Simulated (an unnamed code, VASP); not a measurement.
## CdS: VASP beside the unnamed code

```
CELL_PARAMETERS angstrom
0.00000 3.05678 3.05678
3.05678 0.00000 3.05678
3.05678 3.05678 0.00000
ATOMIC_POSITIONS crystal
Cd 0.00000 0.00000 0.00000
S 0.25000 0.25000 0.25000
```

Change from the starting cell: hydrostatic strain +4.0%.

Alike in both runs: task single point; functional r2SCAN; k mesh 8 × 8 × 8; occupations fermi-dirac, width 0.02 eV; non-collinear spin, spin-orbit coupling.

|  | VASP | unnamed code |
| --- | --- | --- |
| version | VASP 6.6.1 | unnamed code |
| potentials or method | VASP PAW PBE potentials, release 64 (Cd, S) | plane waves, PAW |
| plane-wave cutoff (eV) | 520 | 500 |
| valence electrons in the cell | 18 | 26 |

```csv
,VASP,unnamed code,unnamed code less VASP
pressure (GPa),-5.3,-5.5,-0.19
```

VASP's potentials were made for PBE, not for r2SCAN. VASP's potentials hold 18 valence electrons a cell and the unnamed code's 26, so a difference there can come from the potentials and not from the codes.

Cost of the runs:

- unnamed code: 16 s of wall time on 1 NVIDIA H100 GPU, with 2 threads of an AMD EPYC 7R13 (Zen 3).

Each run was timed once on a host shared with other jobs, which can slow it. A run may also have computed things that aren't shown. The unnamed code was a development build. These times show the scale of the cost.
